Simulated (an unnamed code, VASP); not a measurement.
One calculation of NaH, two programs

```
Na H
1.0
     0.00000    2.39751    2.39751
     2.39751    0.00000    2.39751
     2.39751    2.39751    0.00000
Na H
1 1
Direct
  0.00000 0.00000 0.00000
  0.50000 0.50000 0.50000
```

Alike in both runs: task single point; functional PBE-based screened hybrid with a share of 0.3 of exact exchange and HFSCREEN = 0.5; k mesh 4 × 4 × 4; no spin polarisation.

|  | VASP | unnamed code |
| --- | --- | --- |
| version | VASP 6.6.1 | unnamed code |
| potentials or method | VASP PAW PBE potentials, release 64 (Na_pv, H) | plane waves |
| plane-wave cutoff (eV) | 520 | 420 |
| occupations | gaussian, width 0.01 eV | fixed |
| valence electrons in the cell | 8 | 10 |

VASP gave:

* gap on the k mesh at the Fermi level (eV): 4.40
* pressure (GPa): 0.2

**Question.** What did the unnamed code give for the same quantities?

**Answer.** gap on the k mesh at the Fermi level (eV): 4.40; pressure (GPa): 0.1.

VASP's potentials were made for PBE, not for PBE-based screened hybrid. VASP's potentials hold 8 valence electrons a cell and the unnamed code's 10, so a difference there can come from the potentials and not from the codes. The unnamed code's warnings: stress exchange threshold loose, stress scf threshold loose.

The k mesh is coarse, so the values compare programs but aren't converged.

Time and hardware:

|  | VASP | unnamed code |
| --- | --- | --- |
| wall time | not given | 2.2 s |
| run on | 1 core | 4 threads |
| processor | Intel Xeon Platinum 8488C (Sapphire Rapids) | not recorded |
| launch command | `mpirun -np 1 vasp_std > vasp.out` | `dft run input.yaml --threads 4 --pin off --max-ram 3686MiB --backend cpu --events-out ev --progress --plain --runs-dir out` |

Each time is that of a single run on a shared host, so it is rough. A time includes anything else that the run computed. The unnamed code was a development build. These times show the scale of the cost.
